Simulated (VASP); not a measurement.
# Mg2C3 (C2/m) in VASP: relaxation of the atoms with PBE

Aim: the relaxation of the atoms of Mg2C3 with PBE.

All numbers are computed with VASP 6.6.1; they aren't measurements. Logs are shortened: lines on timing, memory, paths and dates and some standing lists are left out, and cuts for length are marked.

### 1 The cell of the first run

Symmetry: C2/m, No. 12, monoclinic system. Conventional cell: a = 4.831 Å, b = 4.700 Å, c = 4.987 Å, α = 90.00°, β = 104.25°, γ = 90.00°. Within 3.5 Å of Mg (site symmetry m) lie 11 C at 2.24 to 3.45 Å and 9 Mg at 3.04 to 3.37 Å. Within 1.8 Å of C (site symmetry m) lie 1 C at 1.34 Å. Within 1.8 Å of C (site symmetry 2/m) lie 2 C at 1.34 Å.

### 2 Relaxation of the atoms, PBE

Input file INCAR:

```
  ALGO = Normal
  EDIFF = 1E-6
  EDIFFG = -0.02
  ENCUT = 520
  GGA = PE
  IBRION = 2
  ISIF = 2
  ISMEAR = -1
  LASPH = T
  LCHARG = F
  LREAL = F
  LWAVE = F
  NELM = 80
  NSW = 80
  PREC = Accurate
  SIGMA = 0.05
```

Input file KPOINTS:

```
k-points
0
Gamma
  9 9 6
```

Input file POSCAR:

```
Mg2C3
1.0
    2.4155000000     -2.3500000000      0.0000000000
    2.4155000000      2.3500000000      0.0000000000
   -1.2270700000      0.0000000000      4.8332800000
Mg C
2 3
Direct
    0.8087000000      0.8087000000      0.2011000000
    0.1913000000      0.1913000000      0.7989000000
    0.2989000000      0.2989000000      0.2615000000
    0.7011000000      0.7011000000      0.7385000000
    0.5000000000      0.5000000000      0.5000000000
```

Potentials or basis: VASP PAW PBE potentials, release 64 (Mg, C).

On the command line:

```bash
$ cat potpaw_PBE.64/Mg/POTCAR potpaw_PBE.64/C/POTCAR > POTCAR
$ mpirun -np 1 vasp_std > vasp.out
```

OUTCAR:

```text
EDIFF = 1E-6
   EDIFFG = -0.02
   ENCUT = 520
   GGA = PE
   IBRION = 2
   ISIF = 2
   ISMEAR = -1
   LASPH = T
   LREAL = F
   NELM = 80
   NSW = 80
   PREC = Accurate

 ion  position               nearest neighbor table
   1  0.809  0.809  0.201-   4 2.24   3 2.31   5 2.35   3 2.37   3 2.37   3 2.55   5 2.81   5 2.81
                             4 2.85   2 3.04   2 3.05   2 3.05   2 3.10   2 3.16
   2  0.191  0.191  0.799-   3 2.24   4 2.31   5 2.35   4 2.37   4 2.37   4 2.55   5 2.81   5 2.81
                             3 2.85   1 3.04   1 3.05   1 3.05   1 3.10   1 3.16
   3  0.299  0.299  0.261-   5 1.34   2 2.24   1 2.31   1 2.37   1 2.37   1 2.55   2 2.85
   4  0.701  0.701  0.739-   5 1.34   1 2.24   2 2.31   2 2.37   2 2.37   2 2.55   1 2.85
   5  0.500  0.500  0.500-   3 1.34   4 1.34   1 2.35   2 2.35   2 2.81   2 2.81   1 2.81   1 2.81

  LATTYP: Found a base centered monoclinic cell.
 ALAT       =     4.8310000000
 B/A-ratio  =     0.9728834610
 C/A-ratio  =     1.0322110763
 COS(beta)  =    -0.2460728991

  Lattice vectors:

 A1 = (   2.4155000000,  -2.3500000000,   0.0000000000)
 A2 = (   2.4155000000,   2.3500000000,   0.0000000000)
 A3 = (  -1.2270700000,   0.0000000000,   4.8332800000)

Analysis of symmetry for initial positions (statically):
=====================================================================
 Subroutine PRICEL returns:
 Original cell was already a primitive cell.

 Routine SETGRP: Setting up the symmetry group for a
 base centered monoclinic supercell.

 Subroutine GETGRP returns: Found  4 space group operations
 (whereof  4 operations were pure point group operations)
 out of a pool of  4 trial point group operations.

The static configuration has the point symmetry C_2h.

Analysis of symmetry for dynamics (positions and initial velocities):
=====================================================================
 Subroutine PRICEL returns:
 Original cell was already a primitive cell.

 Routine SETGRP: Setting up the symmetry group for a
 base centered monoclinic supercell.

 Subroutine GETGRP returns: Found  4 space group operations
 (whereof  4 operations were pure point group operations)
 out of a pool of  4 trial point group operations.

The dynamic configuration has the point symmetry C_2h.

 Subroutine INISYM returns: Found  4 space group operations
 (whereof  4 operations are pure point group operations),
 and found     1 'primitive' translations

----------------------------------------------------------------------------------------

                                     Primitive cell

  volume of cell :      54.8715

  direct lattice vectors                    reciprocal lattice vectors
     2.415500000 -2.350000000  0.000000000     0.206996481 -0.212765957  0.052552133
     2.415500000  2.350000000  0.000000000     0.206996481  0.212765957  0.052552133
    -1.227070000  0.000000000  4.833280000     0.000000000  0.000000000  0.206898835

  length of vectors
     3.370035645  3.370035645  4.986611710     0.301460814  0.301460814  0.206898835

  position of ions in fractional coordinates (direct lattice)
     0.808700000  0.808700000  0.201100000
     0.191300000  0.191300000  0.798900000
     0.298900000  0.298900000  0.261500000
     0.701100000  0.701100000  0.738500000
     0.500000000  0.500000000  0.500000000

  ion indices of the primitive-cell ions
   primitive index   ion index
                 1           1
                 2           2
                 3           3
                 4           4
                 5           5

----------------------------------------------------------------------------------------

 KPOINTS: k-points

Automatic generation of k-mesh.
 Grid dimensions read from file:
 generate k-points for:    9    9    6

 Generating k-lattice:

  Cartesian coordinates                     Fractional coordinates (reciprocal lattice)
     0.022999609 -0.023640662  0.005839126     0.111111111 -0.000000000 -0.000000000
     0.022999609  0.023640662  0.005839126    -0.000000000  0.111111111 -0.000000000
     0.000000000  0.000000000  0.034483139     0.000000000  0.000000000  0.166666667

  Length of vectors
     0.033495646  0.033495646  0.034483139

  Shift w.r.t. Gamma in fractional coordinates (k-lattice)
     0.000000000  0.000000000  0.000000000

 Subroutine IBZKPT returns following result:
 ===========================================

 Found    140 irreducible k-points:

 Following reciprocal coordinates:
            Coordinates               Weight
  0.000000  0.000000  0.000000      1.000000
  0.111111 -0.000000  0.000000      4.000000
  0.222222  0.000000  0.000000      4.000000
  0.333333  0.000000  0.000000      4.000000
  0.444444  0.000000  0.000000      4.000000
  0.111111  0.111111  0.000000      2.000000
[... 16 lines left out ...]
 -0.333333  0.333333  0.000000      2.000000
  0.444444  0.444444  0.000000      2.000000
 [... further k-points ...]
   k-points           NKPTS =    140   k-points in BZ     NKDIM =    140   number of bands    NBANDS=     12
   number of dos      NEDOS =    301   number of ions     NIONS =      5
   total plane-waves  NPLWV =  31360
   dimension x,y,z NGX =    28 NGY =   28 NGZ =   40
   dimension x,y,z NGXF=    56 NGYF=   56 NGZF=   80
   ions per type =               2   3
   NGX,Y,Z   is equivalent  to a cutoff of  13.81, 13.81, 13.34 a.u.
   NGXF,Y,Z  is equivalent  to a cutoff of  27.63, 27.63, 26.67 a.u.
 SYSTEM =  unknown system
   PREC   = accura    normal or accurate (medium, high low for compatibility)
   ISTART =      0    job   : 0-new  1-cont  2-samecut
   ICHARG =      2    charge: 1-file 2-atom 10-const
   ISPIN  =      1    spin polarized calculation?
   LNONCOLLINEAR =      F non collinear calculations
   LSORBIT =      F    spin-orbit coupling
   LASPH  =      T    aspherical Exc in radial PAW
   ENCUT  =  520.0 eV  38.22 Ry    6.18 a.u.   6.27  6.27  9.27*2*pi/ulx,y,z
   NELM   =     80;   NELMIN=  2; NELMDL= -5     # of ELM steps
   EDIFF  = 0.1E-05   stopping-criterion for ELM
   LREAL  =      F    real-space projection
   EDIFFG = -.2E-01   stopping-criterion for IOM
   NSW    =     80    number of steps for IOM
   IBRION =      2    ionic relax: 0-MD 1-quasi-New 2-CG
   NFREE  =      1    steps in history (QN), initial steepest desc. (CG)
   ISIF   =      2    stress and relaxation
   ISYM   =      2    0-nonsym 1-usesym 2-fastsym
   POTIM  = 0.5000    time-step for ionic-motion
   TEBEG  =    0.0;   TEEND  =   0.0 temperature during run
   PSTRESS=    0.0 pullay stress
   NELECT =      16.0000    total number of electrons
   NUPDOWN=      -1.0000    fix difference up-down
   EMIN   =  10.00;   EMAX   =-10.00  energy-range for DOS
   EFERMI =   0.00;   METHOD = LEGACY
   ISMEAR =    -1;   SIGMA  =   0.05  broadening in eV -4-tet -1-fermi 0-gaus
   EFERMI_NEDOS =   21; number of points for ismear=-14 and -15
   IALGO  =     38    algorithm
   IMIX   =      4    mixing-type and parameters
     AMIX     =   0.40;   BMIX     =  1.00
     AMIX_MAG =   1.60;   BMIX_MAG =  1.00
  volume/ion in A,a.u.               =      10.97        74.06
  Fermi-wavevector in a.u.,A,eV,Ry     =   1.085590  2.051468 16.034546  1.178506
  Thomas-Fermi vector in A             =   2.221707
   LORBIT       =      0    0 simple, 1 ext, 2 COOP (PROOUT), +10 PAW based schemes
   GGA     = PE    functional components
   LHFCALC =     F    Hartree Fock is set to
   AEXX    =    0.0000 exact exchange contribution
   IVDW    =     0    specifies the selected vdW correction
   LEPSILON=     F    determine dielectric tensor
   LRPA    =     F    only Hartree local field effects (RPA)
 conjugate gradient relaxation of ions
 non-spin polarized calculation
  energy-cutoff  :      520.00
  volume of cell :       54.87
 maximum number of plane-waves:      1497
 NGX is ok and might be reduce to    28

--------------------------------------- Ionic step        1  -------------------------------------------

 number of electron      15.9999999 magnetization

 Free energy of the ion-electron system (eV)
  ---------------------------------------------------
  ext. energy  EPLUGINS =         0.00000000
  ---------------------------------------------------
  free energy    TOTEN  =       -29.61736166 eV

  energy without entropy =      -29.61736166  energy(sigma->0) =      -29.61736166

------------------------ aborting loop because EDIFF is reached ----------------------------------------

  FORCE on cell =-STRESS in cart. coord.  units (eV):
  Direction    XX          YY          ZZ          XY          YZ          ZX
  --------------------------------------------------------------------------------------
  -------------------------------------------------------------------------------------
  Total       -0.1533393      0.0053785     -0.3245005      0.0000000      0.0000000     -0.3258167
  in kB       -4.4773110      0.1570456     -9.4749961      0.0000000      0.0000000     -9.5134278
  external PRESSURE =      -4.5984205 kB  Pullay stress =       0.0000000 kB
[... 141 lines left out ...]
  energy  without entropy=      -29.6212046869  energy(sigma->0) =      -29.62120469

--------------------------------------- Ionic step        5  -------------------------------------------

 number of electron      15.9999999 magnetization

 Free energy of the ion-electron system (eV)
  ---------------------------------------------------
  ext. energy  EPLUGINS =         0.00000000
  ---------------------------------------------------
  free energy    TOTEN  =       -29.62148753 eV

  energy without entropy =      -29.62148753  energy(sigma->0) =      -29.62148753

 E-fermi :   5.4831     XC(G=0): -10.3840

 val. band max:        4.5938944347   @ k =   0.0000   0.0000   0.5000
 cond. band min:       6.3838749442   @ k =   0.4444   0.4444   0.3333
 fundamental gap:      1.7899805096
 Fermi energy:         5.4831265142

 k-point     1 :       0.0000    0.0000    0.0000
  band No.  band energies     occupation
      1     -11.4126      2.00000
      2      -7.4586      2.00000
      3      -2.8265      2.00000
      4       0.4751      2.00000
      5       1.2407      2.00000
      6       1.6295      2.00000
      7       3.0954      2.00000
      8       3.8812      2.00000
      9       7.9298      0.00000
     10       8.0643      0.00000
     11       8.6818      0.00000
     12      12.0975      0.00000
[... 331 lines left out ...]
 k-point    24 :       0.4444    0.4444    0.0000
  band No.  band energies     occupation
      1     -10.3084      2.00000
      2      -7.3124      2.00000
      3      -1.5940      2.00000
      4      -1.1993      2.00000
      5      -0.7631      2.00000
      6       0.6390      2.00000
      7       2.3880      2.00000
      8       3.4628      2.00000
      9       6.4572      0.00000
     10       6.6939      0.00000
     11       7.7910      0.00000
     12      10.3232      0.00000

 [... further k-points ...]
[... 5 lines left out ...]
  --------------------------------------------------------------------------------------
  -------------------------------------------------------------------------------------
  Total        0.0310588     -0.0256870      0.3426003      0.0000000      0.0000000      0.0633726
  in kB        0.9068775     -0.7500266     10.0034883      0.0000000      0.0000000      1.8503999
  external PRESSURE =       3.3867797 kB  Pullay stress =       0.0000000 kB
[... 20 lines left out ...]
  FREE ENERGIE OF THE ION-ELECTRON SYSTEM (eV)
  ---------------------------------------------------
  free  energy   TOTEN  =       -29.6214875328 eV

  energy  without entropy=      -29.6214875320  energy(sigma->0) =      -29.62148753

 reached required accuracy - stopping structural energy minimisation
```

Run time: 3.1 min. Hardware: 1 thread of Intel Xeon 8481C, shared host; peak memory 0.25 GiB.

What came out:

- Free energy: -29.6215 eV
- Energy gained by relaxing: 0.8 meV/atom
- Ionic steps: 5
- Pressure after relaxing: 0.3 GPa
- Largest force after relaxing: 0.015 eV/Å
- Band gap on the k mesh: 1.79 eV (least direct gap 2.46 eV)

Forces on the atoms (eV/Å):
```
Mg   0.014  0.000  0.005
Mg  -0.014  0.000 -0.005
C    0.002  0.000 -0.002
C   -0.002  0.000  0.002
C    0.000  0.000  0.000
```

Step by step:
```
step  energy change (eV)  largest force (eV/Å)  pressure (GPa)
   1              0.0000                0.4271           -0.46
   2              0.0078                0.8672            1.77
   3             -0.0033                0.0882            0.30
   4             -0.0038                0.0514            0.31
   5             -0.0041                0.0148            0.34
```

Final structure:
```xyz
5
Lattice="2.4155 -2.3500 0.0000 2.4155 2.3500 0.0000 -1.2271 0.0000 4.8333" Properties=species:S:1:pos:R:3 pbc="T T T"
Mg    3.6642    0.0000    0.9622
Mg   -0.0602    0.0000    3.8711
C     1.1248    0.0000    1.2714
C     2.4792    0.0000    3.5618
C     1.8020    0.0000    2.4166
```

A k mesh can miss the band edges.
